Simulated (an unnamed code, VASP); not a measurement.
**Ga2O3 in VASP and in the unnamed code**

```xyz
10
Lattice="2.5879 1.4655 4.3652 -2.3592 1.5419 4.2134 0.1805 -3.3804 4.4091" Properties=species:S:1:pos:R:3 pbc="T T T"
Ga    0.0309   -0.1426    4.5307
Ga    0.0656   -0.0339    1.8673
Ga    0.2201   -0.1871    8.3629
Ga    0.3181   -0.3293   11.0919
O    -0.7770    1.4584    7.5681
O    -0.4914   -1.9835    7.6013
O     1.9957   -0.0728    7.6518
O     1.2031   -1.8266    5.4588
O     0.9167    1.4940    5.4508
O    -1.4356   -0.2417    5.3545
```

Alike in both runs: functional LDA; k mesh 7 × 7 × 6; occupations fermi-dirac, width 0.05 eV; no spin polarisation.

|  | VASP | unnamed code |
| --- | --- | --- |
| version | VASP 6.6.1 | unnamed code |
| potentials or method | VASP PAW LDA potentials, release 64 (Ga_d, O) | unnamed-code PAW |
| plane-wave cutoff (eV) | 520 | 420 |
| valence electrons in the cell | 88 | 88 |
| task | single point | band structure |

The unnamed code gave:

```
gap on the k mesh at the Fermi level (eV)                     : 1.37
least direct gap on the mesh (eV)                             : 1.43
pressure (GPa)                                                : -13.5
traceless stress, the component that is largest in VASP (GPa) : -20.05
rms of the force components (eV/Å)                            : 1.248
```

Task: Estimate VASP's values.

Result: gap on the k mesh at the Fermi level (eV): 1.38; least direct gap on the mesh (eV): 1.43; pressure (GPa): -12.2; traceless stress, the component that is largest in VASP (GPa): -20.50; rms of the force components (eV/Å): 1.293.

LDA's correlation is that of Perdew and Zunger in VASP and of Perdew and Wang (1992) in the unnamed code. Atom by atom the forces differ by 0.059 eV/Å (rms over components).

Noted on the unnamed code's run: Pulay correction over one GPa.

How long it took:

|  | VASP | unnamed code |
| --- | --- | --- |
| wall time | not given | 56 s |
| run on | 1 core | 4 threads |
| processor | virtual AMD Turin | Arm Neoverse V1 |
| launch command | `mpirun -np 1 vasp_std > vasp.out` | `dft run input.yaml --threads 4 --pin off --max-ram 11264MiB --backend cpu --events-out ev --progress --plain --runs-dir out` |

Each time is that of a single run on a host shared with other jobs, which can slow it. A time includes anything else that the run computed. The unnamed code was a development build.
